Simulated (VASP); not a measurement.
# FeSi (P2_13) in VASP: single point with PBEsol

Aim: the single point of FeSi with PBEsol.

All numbers are computed with VASP 6.6.1; they aren't measurements. Logs are shortened: lines on timing, memory, paths and dates and some standing lists are left out, and cuts for length are marked.

**1. The cell of the first run**

Symmetry: P2_13, No. 198, cubic system. Conventional cell: a = 4.520 Å, b = 4.520 Å, c = 4.520 Å, α = 90.00°, β = 90.00°, γ = 90.00°. Fe (site symmetry 3) has 7 Si at 2.30 to 2.53 Å and 6 Fe at 2.77 Å within 3.0 Å. Within 3.0 Å of Si (site symmetry 3) lie 7 Fe at 2.30 to 2.53 Å and 6 Si at 2.80 Å.

**2. Single point, PBEsol, collinear spin, ferromagnetic start (11.54 Å³/atom)**

The input, INCAR:

```
SYSTEM = FeSi
  ALGO = All
  EDIFF = 1E-6
  ENCUT = 540
  GGA = PS
  GGA_COMPAT = .FALSE.
  ISEARCH = 1
  ISIF = 2
  ISMEAR = -1
  ISPIN = 2
  KPAR = 4
  LASPH = .TRUE.
  LCHARG = .FALSE.
  LMAXMIX = 4
  LORBIT = 11
  LREAL = .FALSE.
  LWAVE = .FALSE.
  MAGMOM = 3 3 3 3 0 0 0 0
  NBANDS = 38
  NELM = 300
  PREC = Accurate
  SIGMA = 0.05
```

The input, KPOINTS:

```
k-points
0
G
  6 6 6
  0 0 0
```

The input, POSCAR:

```
FeSi
1.0
    4.5201574690      0.0000000000      0.0000000000
    0.0000000000      4.5201574690      0.0000000000
    0.0000000000      0.0000000000      4.5201574690
Fe Si
4 4
Direct
    0.8634800000      0.6365200000      0.3634800000
    0.6365200000      0.3634800000      0.8634800000
    0.3634800000      0.8634800000      0.6365200000
    0.1365200000      0.1365200000      0.1365200000
    0.1576000000      0.3424000000      0.6576000000
    0.3424000000      0.6576000000      0.1576000000
    0.6576000000      0.1576000000      0.3424000000
    0.8424000000      0.8424000000      0.8424000000
```

Potentials or basis: VASP PAW PBE potentials, release 64 (Fe, Si).

Run with:

```
$ cat potpaw_PBE.64/Fe/POTCAR potpaw_PBE.64/Si/POTCAR > POTCAR
$ mpirun -np 4 vasp_std > vasp.out
```

OUTCAR:

```text
SYSTEM = FeSi
   EDIFF = 1E-6
   ENCUT = 540
   GGA = PS
   ISIF = 2
   ISMEAR = -1
   ISPIN = 2
   LASPH = .TRUE.
   LORBIT = 11
   LREAL = .FALSE.
   NELM = 300
   PREC = Accurate

 ion  position               nearest neighbor table
   1  0.863  0.637  0.363-   5 2.30   6 2.36   7 2.36   8 2.36   7 2.53   8 2.53   6 2.53   2 2.77
                             2 2.77   3 2.77   4 2.77   3 2.77   4 2.77
   2  0.637  0.363  0.863-   6 2.30   5 2.36   7 2.36   8 2.36   5 2.53   7 2.53   8 2.53   1 2.77
                             1 2.77   3 2.77   3 2.77   4 2.77   4 2.77
   3  0.363  0.863  0.637-   7 2.30   6 2.36   5 2.36   8 2.36   6 2.53   5 2.53   8 2.53   1 2.77
                             4 2.77   2 2.77   2 2.77   1 2.77   4 2.77
   4  0.137  0.137  0.137-   8 2.30   6 2.36   7 2.36   5 2.36   6 2.53   5 2.53   7 2.53   2 2.77
                             3 2.77   1 2.77   3 2.77   1 2.77   2 2.77
   5  0.158  0.342  0.658-   1 2.30   2 2.36   3 2.36   4 2.36   3 2.53   4 2.53   2 2.53   8 2.80
                             6 2.80   6 2.80   8 2.80   7 2.80   7 2.80
   6  0.342  0.658  0.158-   2 2.30   1 2.36   3 2.36   4 2.36   1 2.53   3 2.53   4 2.53   8 2.80
                             5 2.80   5 2.80   7 2.80   7 2.80   8 2.80
   7  0.658  0.158  0.342-   3 2.30   2 2.36   1 2.36   4 2.36   2 2.53   1 2.53   4 2.53   8 2.80
                             8 2.80   5 2.80   6 2.80   6 2.80   5 2.80
   8  0.842  0.842  0.842-   4 2.30   2 2.36   3 2.36   1 2.36   2 2.53   1 2.53   3 2.53   5 2.80
                             6 2.80   7 2.80   7 2.80   5 2.80   6 2.80

  LATTYP: Found a simple cubic cell.
 ALAT       =     4.5201574690

  Lattice vectors:

 A1 = (   4.5201574690,   0.0000000000,   0.0000000000)
 A2 = (   0.0000000000,   4.5201574690,   0.0000000000)
 A3 = (   0.0000000000,   0.0000000000,   4.5201574690)

Analysis of symmetry for initial positions (statically):
=====================================================================
 Subroutine PRICEL returns:
 Original cell was already a primitive cell.

 Routine SETGRP: Setting up the symmetry group for a
 simple cubic supercell.

 Subroutine GETGRP returns: Found 12 space group operations
 (whereof  3 operations were pure point group operations)
 out of a pool of 48 trial point group operations.

The static configuration has the point symmetry C_3 .
 The point group associated with its full space group is T   .

Analysis of symmetry for dynamics (positions and initial velocities):
=====================================================================
 Subroutine PRICEL returns:
 Original cell was already a primitive cell.

 Routine SETGRP: Setting up the symmetry group for a
 simple cubic supercell.

 Subroutine GETGRP returns: Found 12 space group operations
 (whereof  3 operations were pure point group operations)
 out of a pool of 48 trial point group operations.

[... 178 lines left out ...]

 val. band max:        9.0225921094   @ k =   0.1667   0.1667   0.1667
 cond. band min:       9.1556376517   @ k =   0.3333   0.1667   0.1667
 fundamental gap:      0.1330455423
 Fermi energy:         9.0883639566

 spin component 1

 k-point     1 :       0.0000    0.0000    0.0000
  band No.  band energies     occupation
      1      -3.8635      1.00000
      2       1.3356      1.00000
      3       1.3356      1.00000
      4       1.3356      1.00000
      5       4.1449      1.00000
      6       4.1449      1.00000
[... 925 lines left out ...]
     35      14.9104      0.00000
     36      14.9104      0.00000
 Fermi energy:         9.0883639566

 spin component 2

 k-point     1 :       0.0000    0.0000    0.0000
  band No.  band energies     occupation
      1      -3.8636      1.00000
      2       1.3355      1.00000
      3       1.3355      1.00000
      4       1.3355      1.00000
      5       4.1450      1.00000
      6       4.1450      1.00000
[... 925 lines left out ...]
     35      14.9105      0.00000
     36      14.9105      0.00000
 [bands above 36 left out]

------------------------ aborting loop because EDIFF is reached ----------------------------------------

  FORCE on cell =-STRESS in cart. coord.  units (eV):
  Direction    XX          YY          ZZ          XY          YZ          ZX
  --------------------------------------------------------------------------------------
  -------------------------------------------------------------------------------------
  Total       -9.2506567     -9.2506567     -9.2506567     -0.0000000     -0.0000000      0.0000000
  in kB     -160.4805681   -160.4805681   -160.4805681     -0.0000000     -0.0000000      0.0000000
  external PRESSURE =    -160.4805681 kB  Pullay stress =       0.0000000 kB

 VOLUME and BASIS-vectors are now :
 -----------------------------------------------------------------------------
  energy-cutoff  :      540.00
  volume of cell :       92.36
      direct lattice vectors                 reciprocal lattice vectors
     4.520157469  0.000000000  0.000000000     0.221231231  0.000000000  0.000000000
     0.000000000  4.520157469  0.000000000     0.000000000  0.221231231  0.000000000
     0.000000000  0.000000000  4.520157469     0.000000000  0.000000000  0.221231231

 POSITION                                       TOTAL-FORCE (eV/Angst)
 -----------------------------------------------------------------------------------
      3.90307      2.87717      1.64299         0.103597     -0.103597      0.103597
      2.87717      1.64299      3.90307        -0.103597      0.103597      0.103597
      1.64299      3.90307      2.87717         0.103597      0.103597     -0.103597
      0.61709      0.61709      0.61709        -0.103597     -0.103597     -0.103597
      0.71238      1.54770      2.97246         0.147409     -0.147409      0.147409
      1.54770      2.97246      0.71238        -0.147409      0.147409      0.147409
      2.97246      0.71238      1.54770         0.147409      0.147409     -0.147409
      3.80778      3.80778      3.80778        -0.147409     -0.147409     -0.147409
 -----------------------------------------------------------------------------------
    total drift:                               -0.000000     -0.000001      0.000000

  FREE ENERGIE OF THE ION-ELECTRON SYSTEM (eV)
  ---------------------------------------------------
  free  energy   TOTEN  =       -63.4686697017 eV

  energy  without entropy=      -63.4167728251  energy(sigma->0) =      -63.44272126

 total charge

# of ion       s       p       d       tot
------------------------------------------
    1        0.421   0.596   6.522   7.540
    2        0.421   0.596   6.522   7.540
    3        0.421   0.596   6.522   7.540
    4        0.421   0.596   6.522   7.540
    5        0.735   0.866   0.000   1.601
    6        0.735   0.866   0.000   1.601
    7        0.735   0.866   0.000   1.601
    8        0.735   0.866   0.000   1.601
--------------------------------------------------
tot          4.627   5.847  26.090  36.563

 magnetization (x)

# of ion       s       p       d       tot
------------------------------------------
    1       -0.000  -0.000   0.001   0.001
    2       -0.000  -0.000   0.001   0.001
    3       -0.000  -0.000   0.001   0.001
    4       -0.000  -0.000   0.001   0.001
    5       -0.000  -0.000   0.000  -0.000
    6       -0.000  -0.000   0.000  -0.000
    7       -0.000  -0.000   0.000  -0.000
    8       -0.000  -0.000   0.000  -0.000
--------------------------------------------------
tot         -0.000  -0.000   0.003   0.003
```

OSZICAR:

```text
N       E                     dE             d eps       ncg     rms           ort
DAV:   1     0.341208583292E+03    0.34121E+03   -0.23376E+04   912   0.161E+03
DAV:   2    -0.408542257870E+02   -0.38206E+03   -0.36173E+03   912   0.335E+02
DAV:   3    -0.686901960799E+02   -0.27836E+02   -0.25866E+02   912   0.107E+02
[... 48 lines left out ...]
CGA:  52    -0.634685548075E+02   -0.11827E-03   -0.11951E-03   912   0.271E-03   0.120E-05
CGA:  53    -0.634686527430E+02   -0.97936E-04   -0.96904E-04   912   0.555E-04  -0.197E-05
CGA:  54    -0.634686641424E+02   -0.11399E-04   -0.11281E-04   912   0.163E-04  -0.258E-06
CGA:  55    -0.634686688724E+02   -0.47300E-05   -0.47799E-05   912   0.306E-05   0.466E-06
CGA:  56    -0.634686697017E+02   -0.82929E-06   -0.81546E-06   912   0.208E-05  -0.880E-07
   1 F= -.63468670E+02 E0= -.63442721E+02  d E =-.518969E-01  mag=     0.0026
```

stdout:

```text
POSCAR found type information on POSCAR FeSi
 POSCAR found :  2 types and       8 ions
 scaLAPACK will be used
 -----------------------------------------------------------------------------
[... 95 lines left out ...]
  energies along line   0.98860E-07  -0.98860E-07  -0.69100E-03  -0.92014E-03  -0.92019E-03
 trl  35    -0.634608441615E+02   -0.92016E-03   -0.99121E-03   912   0.127E-02   0.321E-03
 gam= 1.212 g(H,U,f)=  0.605E-03 0.550E-03 0.377E-03 ort(H,U,f) =-0.175E-03 0.938E-05 0.307E-03
 gam= 1.212 trial= 0.833  step=  0.6043 mean=  0.8330
 gam= 1.419 g(H,U,f)=  0.116E-02 0.675E-03 0.337E-03 ort(H,U,f) =-0.462E-03-0.226E-03 0.689E-03
 gam= 1.419 trial= 0.810  step=  1.9515 mean=  0.8102
  final correc
```

Wall time 93 s (4 MPI ranks of Intel Xeon 6975P-C (Granite Rapids), shared host); peak memory 0.45 GiB.

Results:

```
Free energy                                           : -63.4687 eV
Pressure                                              : -16.0 GPa
Largest force                                         : 0.255 eV/Å
Band gap on the k mesh                                : 0.13 eV (least direct gap 0.14 eV)
Net moment                                            : 0.00 μB per cell
Valence electrons inside the program's atomic spheres : Fe 7.54; Si 1.60
```

Forces on the atoms (eV/Å):
```
Fe   0.104 -0.104  0.104
Fe  -0.104  0.104  0.104
Fe   0.104  0.104 -0.104
Fe  -0.104 -0.104 -0.104
Si   0.147 -0.147  0.147
Si  -0.147  0.147  0.147
Si   0.147  0.147 -0.147
Si  -0.147 -0.147 -0.147
```

Caveat: the cell stands under tension; the moments typed at the start vanished in this run; the PAW data sets were made with another functional, which shifts forces and pressure a little. A k mesh can miss the band edges.
